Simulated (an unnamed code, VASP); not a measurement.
## HfO2 in VASP and in the unnamed code

Contents of INCAR:

```
ALGO = Normal
EDIFF = 1E-6
ENCUT = 520
GGA = PE
ISIF = 2
ISMEAR = 0
LASPH = T
LCHARG = F
LREAL = F
LWAVE = F
NBANDS = 31
NELM = 80
PREC = Accurate
SIGMA = 0.1
```

Contents of KPOINTS:

```
k-points
0
Gamma
  6 6 4
```

POSCAR

```
HfO2
1.0
    3.6186533300      0.0000000000      0.0000000000
    0.0000000000      3.6186533300      0.0000000000
    0.0000000000      0.0000000000      5.1099020900
Hf O
2 4
Direct
    0.0000000000      0.0000000000      0.0000000000
    0.5000000000      0.5000000000      0.5000000000
    0.0000000000      0.5000000000      0.3145161300
    0.5000000000      0.0000000000      0.6854838700
    0.0000000000      0.5000000000      0.6854838700
    0.5000000000      0.0000000000      0.3145161300
```

Input for the unnamed code:

```yaml
crystal:
  lattice:
    - [3.61865333, 0.0, 0.0]
    - [0.0, 3.61865333, 0.0]
    - [0.0, 0.0, 5.10990209]
  atoms:
    - { symbol: Hf, position: [0.0, 0.0, 0.0] }
    - { symbol: Hf, position: [0.5, 0.5, 0.5] }
    - { symbol: O, position: [0.0, 0.5, 0.31451613] }
    - { symbol: O, position: [0.5, 0.0, 0.68548387] }
    - { symbol: O, position: [0.0, 0.5, 0.68548387] }
    - { symbol: O, position: [0.5, 0.0, 0.31451613] }
basis:
  ecutwfc: 420
kpoints:
  mp_grid: { grid: [6, 6, 4] }
hamiltonian:
  xc: pbe
scf:
  occupations: { method: gaussian, width: 0.1 }
  lower_state_search: "off"
output:
  forces: true
  stress: true
  eigenvalues: true
```

Alike in both runs: task single point; functional PBE; k mesh 6 × 6 × 4; occupations gaussian, width 0.1 eV; no spin polarisation.

|  | VASP | unnamed code |
| --- | --- | --- |
| version | VASP 6.6.1 | unnamed code |
| potentials or method | VASP PAW PBE potentials, release 64 (Hf_pv, O) | scalar-relativistic, plane waves, PAW |
| plane-wave cutoff (eV) | 520 | 420 |
| valence electrons in the cell | 44 | 76 |

VASP gave:

- gap on the k mesh at the Fermi level (eV): none
- pressure (GPa): 20.4
- traceless stress, the component that is largest in VASP (GPa): 10.55
- rms of the force components (eV/Å): 4.617

What did the unnamed code give for the same quantities?

gap on the k mesh at the Fermi level (eV): none; pressure (GPa): 23.6; traceless stress, the component that is largest in VASP (GPa): 10.14; rms of the force components (eV/Å): 4.650.

Atom by atom the forces differ by 0.033 eV/Å (rms over components). A gap of «none» marks a metal or a gap that the smearing closes. With one functional, cell and mesh, what is left measures potentials, basis and numerics. VASP's potentials hold 44 valence electrons a cell and the unnamed code's 76, so a difference there can come from the potentials and not from the codes.

Neither program's run includes spin-orbit coupling.

Cost of the runs:

|  | VASP | unnamed code |
| --- | --- | --- |
| wall time | not given | 10 s |
| run on | 1 core | 1 thread |
| processor | Intel Xeon 8259CL | Arm Neoverse N1 |
| launch command | `mpirun -np 1 vasp_std > vasp.out` | `dft run input.yaml --threads 1 --pin off --max-ram 2560MiB --backend cpu --events-out ev --progress --plain --runs-dir out` |

Each time is that of a single run on a host shared with other jobs, which can slow it. A run may also have computed things that aren't shown. The unnamed code was a development build.
